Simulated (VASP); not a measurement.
# MnO (R-3m) in VASP: notebook

MnO is run at these levels: PBE; tasks: single point, relaxation of shape and atoms at fixed volume.

All numbers are computed with VASP 6.6.1; they aren't measurements. Logs are shortened: lines on timing, memory, paths and dates and some standing lists are left out, and cuts for length are marked.

## (1) The cell of the first run

The structure is trigonal, space group R-3m (No. 166). Conventional cell: a = 3.123 Å, b = 3.123 Å, c = 6.224 Å, α = 90.00°, β = 90.00°, γ = 120.00°. Mn (site symmetry -3m) has 6 O at 2.08 Å and 6 Mn at 2.75 Å within 2.8 Å. Within 2.8 Å of O (site symmetry -3m) lie 6 Mn at 2.08 Å and 6 O at 2.75 Å.

## (2) Single point, PBE (8.76 Å³/atom)

Contents of INCAR:

```
SYSTEM = MnO
PREC = Accurate ; ENCUT = 520
EDIFF = 1E-7 ; ISMEAR = 0
SIGMA = 0.05 ; LREAL = .FALSE.
LASPH = .TRUE. ; NELM = 80
ALGO = Normal ; ISIF = 2
LWAVE = .FALSE. ; LCHARG = .FALSE.
GGA = PE ; NBANDS = 16
```

Contents of KPOINTS:

```
regular mesh
0
G
  14 14 14
  0 0 0
```

Contents of POSCAR:

```
MnO
1.0
    1.5616745271      0.9016332100      2.0746116320
   -1.5616745271      0.9016332100      2.0746116320
    0.0000000000     -1.8032664159      2.0746116338
Mn O
1 1
Direct
    1.0000000000      0.0000000000      0.0000000000
    0.5000000000      0.5000000000      0.5000000000
```

Potentials or basis: VASP PAW PBE potentials, release 64 (Mn_pv, O).

Command:

```bash
> cat potpaw_PBE.64/Mn_pv/POTCAR potpaw_PBE.64/O/POTCAR > POTCAR
> mpirun -np 1 vasp_std > vasp.out
```

OUTCAR:

```text
SYSTEM = MnO
   PREC = Accurate
   ENCUT = 520
   EDIFF = 1E-7
   ISMEAR = 0
   LREAL = .FALSE.
   LASPH = .TRUE.
   NELM = 80
   ISIF = 2
   GGA = PE

 ion  position               nearest neighbor table
   1  0.000  0.000  0.000-   2 2.08   2 2.08   2 2.08   2 2.08   2 2.08   2 2.08
   2  0.500  0.500  0.500-   1 2.08   1 2.08   1 2.08   1 2.08   1 2.08   1 2.08

  LATTYP: Found a trigonal (rhomboedric) cell.
 ALAT       =     2.7487784919
 COS(alpha) =     0.3544475100

  Lattice vectors:

 A1 = (   1.5616745271,   0.9016332100,   2.0746116320)
 A2 = (  -1.5616745271,   0.9016332100,   2.0746116320)
 A3 = (   0.0000000000,  -1.8032664159,   2.0746116338)

Analysis of symmetry for initial positions (statically):
=====================================================================
 Subroutine PRICEL returns:
 Original cell was already a primitive cell.

 Routine SETGRP: Setting up the symmetry group for a
 trigonal (rhombohedral) supercell.

 Subroutine GETGRP returns: Found 12 space group operations
 (whereof 12 operations were pure point group operations)
 out of a pool of 12 trial point group operations.

The static configuration has the point symmetry D_3d.

Analysis of symmetry for dynamics (positions and initial velocities):
=====================================================================
 Subroutine PRICEL returns:
 Original cell was already a primitive cell.

 Routine SETGRP: Setting up the symmetry group for a
 trigonal (rhombohedral) supercell.

 Subroutine GETGRP returns: Found 12 space group operations
 (whereof 12 operations were pure point group operations)
 out of a pool of 12 trial point group operations.

The dynamic configuration has the point symmetry D_3d.

 Subroutine INISYM returns: Found 12 space group operations
 (whereof 12 operations are pure point group operations),
 and found     1 'primitive' translations

----------------------------------------------------------------------------------------

                                     Primitive cell

  volume of cell :      17.5270

  direct lattice vectors                    reciprocal lattice vectors
     1.561674527  0.901633210  2.074611632     0.320169146  0.184849743  0.160672642
    -1.561674527  0.901633210  2.074611632    -0.320169146  0.184849743  0.160672642
     0.000000000 -1.803266416  2.074611634     0.000000000 -0.369699485  0.160672643

  length of vectors
     2.748778492  2.748778492  2.748778492     0.403104711  0.403104711  0.403104711

  position of ions in fractional coordinates (direct lattice)
     0.000000000  0.000000000  0.000000000
     0.500000000  0.500000000  0.500000000

  ion indices of the primitive-cell ions
   primitive index   ion index
                 1           1
                 2           2

----------------------------------------------------------------------------------------

 KPOINTS: regular mesh

Automatic generation of k-mesh.
 Grid dimensions read from file:
 generate k-points for:   14   14   14

 Generating k-lattice:

  Cartesian coordinates                     Fractional coordinates (reciprocal lattice)
     0.022869225  0.013203553  0.011476617     0.071428571  0.000000000  0.000000000
    -0.022869225  0.013203553  0.011476617     0.000000000  0.071428571  0.000000000
     0.000000000 -0.026407106  0.011476617     0.000000000  0.000000000  0.071428571

  Length of vectors
     0.028793194  0.028793194  0.028793194

  Shift w.r.t. Gamma in fractional coordinates (k-lattice)
     0.000000000  0.000000000  0.000000000

 Subroutine IBZKPT returns following result:
 ===========================================

 Found    288 irreducible k-points:

 Following reciprocal coordinates:
            Coordinates               Weight
  0.000000  0.000000  0.000000      1.000000
  0.071429  0.000000  0.000000      6.000000
  0.142857  0.000000  0.000000      6.000000
  0.214286  0.000000  0.000000      6.000000
  0.285714  0.000000  0.000000      6.000000
  0.357143  0.000000  0.000000      6.000000
[... 16 lines left out ...]
  0.214286  0.142857  0.000000     12.000000
  0.285714  0.142857  0.000000     12.000000
 [... further k-points ...]
   k-points           NKPTS =    288   k-points in BZ     NKDIM =    288   number of bands    NBANDS=     16
   number of dos      NEDOS =    301   number of ions     NIONS =      2
   total plane-waves  NPLWV =   8000
   dimension x,y,z NGX =    20 NGY =   20 NGZ =   20
   dimension x,y,z NGXF=    40 NGYF=   40 NGZF=   40
   ions per type =               1   1
   NGX,Y,Z   is equivalent  to a cutoff of  12.10, 12.10, 12.10 a.u.
   NGXF,Y,Z  is equivalent  to a cutoff of  24.19, 24.19, 24.19 a.u.
 SYSTEM =  MnO
   PREC   = accura    normal or accurate (medium, high low for compatibility)
   ISTART =      0    job   : 0-new  1-cont  2-samecut
   ICHARG =      2    charge: 1-file 2-atom 10-const
   ISPIN  =      1    spin polarized calculation?
   LNONCOLLINEAR =      F non collinear calculations
   LSORBIT =      F    spin-orbit coupling
   LASPH  =      T    aspherical Exc in radial PAW
   ENCUT  =  520.0 eV  38.22 Ry    6.18 a.u.   5.11  5.11  5.11*2*pi/ulx,y,z
   NELM   =     80;   NELMIN=  2; NELMDL= -5     # of ELM steps
   EDIFF  = 0.1E-06   stopping-criterion for ELM
   LREAL  =      F    real-space projection
   EDIFFG = 0.1E-05   stopping-criterion for IOM
   NSW    =      0    number of steps for IOM
   IBRION =     -1    ionic relax: 0-MD 1-quasi-New 2-CG
   NFREE  =      0    steps in history (QN), initial steepest desc. (CG)
   ISIF   =      2    stress and relaxation
   ISYM   =      2    0-nonsym 1-usesym 2-fastsym
   POTIM  = 0.5000    time-step for ionic-motion
   TEBEG  =    0.0;   TEEND  =   0.0 temperature during run
   PSTRESS=    0.0 pullay stress
   NELECT =      19.0000    total number of electrons
   NUPDOWN=      -1.0000    fix difference up-down
   EMIN   =  10.00;   EMAX   =-10.00  energy-range for DOS
   EFERMI =   0.00;   METHOD = LEGACY
   ISMEAR =     0;   SIGMA  =   0.05  broadening in eV -4-tet -1-fermi 0-gaus
   EFERMI_NEDOS =   21; number of points for ismear=-14 and -15
   IALGO  =     38    algorithm
   IMIX   =      4    mixing-type and parameters
     AMIX     =   0.40;   BMIX     =  1.00
     AMIX_MAG =   1.60;   BMIX_MAG =  1.00
  volume/ion in A,a.u.               =       8.76        59.14
  Fermi-wavevector in a.u.,A,eV,Ry     =   1.681731  3.178011 38.480259  2.828219
  Thomas-Fermi vector in A             =   2.765236
   LORBIT       =      0    0 simple, 1 ext, 2 COOP (PROOUT), +10 PAW based schemes
   GGA     = PE    functional components
   LHFCALC =     F    Hartree Fock is set to
   AEXX    =    0.0000 exact exchange contribution
   IVDW    =     0    specifies the selected vdW correction
   LEPSILON=     F    determine dielectric tensor
   LRPA    =     F    only Hartree local field effects (RPA)
 non-spin polarized calculation
 Gauss-broadening in eV      SIGMA  =   0.05
  energy-cutoff  :      520.00
  volume of cell :       17.53
 maximum number of plane-waves:       491
   NGX = 11   NGY = 11   NGZ = 11

 number of electron      19.0000001 magnetization

 Free energy of the ion-electron system (eV)
  ---------------------------------------------------
  ext. energy  EPLUGINS =         0.00000000
  ---------------------------------------------------
  free energy    TOTEN  =       -14.97329747 eV

  energy without entropy =      -14.96863438  energy(sigma->0) =      -14.97096592

 E-fermi :   9.9604     XC(G=0): -13.3616

 val. band max:        9.9599822731   @ k =  -0.2857   0.4286   0.2143
 cond. band min:       9.9634941868   @ k =   0.5000   0.4286   0.1429
 fundamental gap:      0.0035119136
 Fermi energy:         9.9603905647

 k-point     1 :       0.0000    0.0000    0.0000
  band No.  band energies     occupation
      1     -38.4409      2.00000
      2     -38.4409      2.00000
      3     -38.2000      2.00000
      4     -11.9992      2.00000
      5       5.1667      2.00000
      6       5.1667      2.00000
[... 8 lines left out ...]
     15      27.8143      0.00000
     16      27.8143      0.00000

 k-point     2 :       0.0714    0.0000    0.0000
  band No.  band energies     occupation
      1     -38.4475      2.00000
      2     -38.4407      2.00000
      3     -38.2037      2.00000
      4     -11.9404      2.00000
      5       4.8089      2.00000
      6       4.9811      2.00000
[... 8 lines left out ...]
     15      27.6890      0.00000
     16      28.2535      0.00000

 k-point     3 :       0.1429    0.0000    0.0000
  band No.  band energies     occupation
      1     -38.4668      2.00000
      2     -38.4401      2.00000
      3     -38.2132      2.00000
      4     -11.7719      2.00000
      5       3.9312      2.00000
      6       4.5515      2.00000
[... 8 lines left out ...]
     15      27.2728      0.00000
     16      29.1117      0.00000

 k-point     4 :       0.2143    0.0000    0.0000
  band No.  band energies     occupation
      1     -38.4963      2.00000
      2     -38.4393      2.00000
      3     -38.2250      2.00000
      4     -11.5172      2.00000
      5       2.8837      2.00000
      6       4.0624      2.00000
[... 8 lines left out ...]
     15      26.5463      0.00000
     16      30.0479      0.00000

 k-point     5 :       0.2857    0.0000    0.0000
  band No.  band energies     occupation
      1     -38.5311      2.00000
      2     -38.4384      2.00000
      3     -38.2358      2.00000
      4     -11.2167      2.00000
      5       1.8848      2.00000
      6       3.6198      2.00000
[... 8 lines left out ...]
     15      25.6559      0.00000
     16      30.0225      0.00000

 k-point     6 :       0.3571    0.0000    0.0000
  band No.  band energies     occupation
      1     -38.5638      2.00000
      2     -38.4376      2.00000
      3     -38.2441      2.00000
      4     -10.9263      2.00000
      5       1.0656      2.00000
      6       3.2769      2.00000
[... 8 lines left out ...]
     15      24.8313      0.00000
     16      29.1614      0.00000

 k-point     7 :       0.4286    0.0000    0.0000
  band No.  band energies     occupation
      1     -38.5870      2.00000
      2     -38.4371      2.00000
      3     -38.2491      2.00000
      4     -10.7121      2.00000
      5       0.5251      2.00000
      6       3.0618      2.00000
[... 8 lines left out ...]
     15      24.2580      0.00000
     16      28.5568      0.00000

 k-point     8 :       0.5000    0.0000    0.0000
  band No.  band energies     occupation
      1     -38.5953      2.00000
      2     -38.4369      2.00000
      3     -38.2508      2.00000
      4     -10.6327      2.00000
      5       0.3356      2.00000
      6       2.9887      2.00000
[... 8 lines left out ...]
     15      24.0531      0.00000
     16      28.3430      0.00000

 k-point     9 :       0.0714    0.0714    0.0000
  band No.  band energies     occupation
      1     -38.4455      2.00000
      2     -38.4446      2.00000
      3     -38.2080      2.00000
      4     -11.9126      2.00000
      5       4.6695      2.00000
      6       4.9675      2.00000
[... 8 lines left out ...]
     15      27.4459      0.00000
     16      28.3508      0.00000
[... 172 lines left out ...]
 k-point    19 :      -0.2143    0.0714    0.0000
  band No.  band energies     occupation
      1     -38.5042      2.00000
      2     -38.4447      2.00000
      3     -38.2282      2.00000
      4     -11.4059      2.00000
      5       2.5710      2.00000
      6       3.9400      2.00000
[... 8 lines left out ...]
     15      25.7289      0.00000
     16      29.6024      0.00000

 k-point    20 :      -0.1429    0.0714   -0.0000
  band No.  band energies     occupation
      1     -38.4749      2.00000
      2     -38.4447      2.00000
      3     -38.2163      2.00000
      4     -11.6675      2.00000
      5       3.5038      2.00000
      6       4.3935      2.00000
[... 8 lines left out ...]
     15      26.4628      0.00000
     16      29.5375      0.00000

 k-point    21 :      -0.0714    0.0714    0.0000
  band No.  band energies     occupation
      1     -38.4551      2.00000
      2     -38.4433      2.00000
      3     -38.2070      2.00000
      4     -11.8548      2.00000
      5       4.3134      2.00000
      6       4.7910      2.00000
[... 8 lines left out ...]
     15      27.1593      0.00000
     16      28.9264      0.00000

 k-point    22 :       0.1429    0.1429    0.0000
  band No.  band energies     occupation
      1     -38.4586      2.00000
      2     -38.4556      2.00000
      3     -38.2293      2.00000
      4     -11.6763      2.00000
      5       3.6068      2.00000
      6       4.5661      2.00000
[... 8 lines left out ...]
     15      26.6850      0.00000
     16      28.2095      0.00000

 k-point    23 :       0.2143    0.1429    0.0000
  band No.  band energies     occupation
      1     -38.4816      2.00000
      2     -38.4537      2.00000
      3     -38.2425      2.00000
      4     -11.4899      2.00000
      5       2.9677      2.00000
      6       4.2199      2.00000
[... 8 lines left out ...]
     15      26.4799      0.00000
     16      27.7003      0.00000

 k-point    24 :       0.2857    0.1429    0.0000
  band No.  band energies     occupation
      1     -38.5132      2.00000
      2     -38.4516      2.00000
      3     -38.2541      2.00000
      4     -11.2448      2.00000
      5       2.2345      2.00000
      6       3.7682      2.00000
[... 8 lines left out ...]
     15      25.8731      0.00000
     16      28.0086      0.00000

 [... further k-points ...]

------------------------ aborting loop because EDIFF is reached ----------------------------------------

  FORCE on cell =-STRESS in cart. coord.  units (eV):
  Direction    XX          YY          ZZ          XY          YZ          ZX
  --------------------------------------------------------------------------------------
  -------------------------------------------------------------------------------------
  Total       -0.8902762     -0.8902762     -0.8882896      0.0000000      0.0000000      0.0000000
  in kB      -81.3817179    -81.3817179    -81.2001239      0.0000000      0.0000000      0.0000000
  external PRESSURE =     -81.3211866 kB  Pullay stress =       0.0000000 kB

 VOLUME and BASIS-vectors are now :
 -----------------------------------------------------------------------------
  energy-cutoff  :      520.00
  volume of cell :       17.53
      direct lattice vectors                 reciprocal lattice vectors
     1.561674527  0.901633210  2.074611632     0.320169146  0.184849743  0.160672642
    -1.561674527  0.901633210  2.074611632    -0.320169146  0.184849743  0.160672642
     0.000000000 -1.803266416  2.074611634     0.000000000 -0.369699485  0.160672643

 POSITION                                       TOTAL-FORCE (eV/Angst)
 -----------------------------------------------------------------------------------
      0.00000      0.00000      0.00000        -0.000000     -0.000000     -0.000000
      0.00000      0.00000      3.11192         0.000000      0.000000      0.000000
 -----------------------------------------------------------------------------------
    total drift:                               -0.000000     -0.000000      0.000000

  FREE ENERGIE OF THE ION-ELECTRON SYSTEM (eV)
  ---------------------------------------------------
  free  energy   TOTEN  =       -14.9732974702 eV

  energy  without entropy=      -14.9686343789  energy(sigma->0) =      -14.97096592
```

Wall time 52 s (1 thread of Intel Xeon Platinum 8259CL at 2.50GHz (Skylake/Cascade Lake), shared host); peak memory 0.19 GiB.

Results:

```yaml
Free_energy: -14.9733 eV
Pressure: -8.1 GPa
Band_gap_on_the_k_mesh: zero (an odd number of electrons rules out a gap without spin polarisation)
```

Caveat: the cell stands under tension; an odd number of electrons without spin polarisation forces a metal; a magnetic or distorted state may lie lower; the run has no spin polarisation; semilocal functionals often make such compounds metallic where correlation or magnetic order opens a gap, which also shifts bond lengths.

(Part 1 of 2 ends here.)
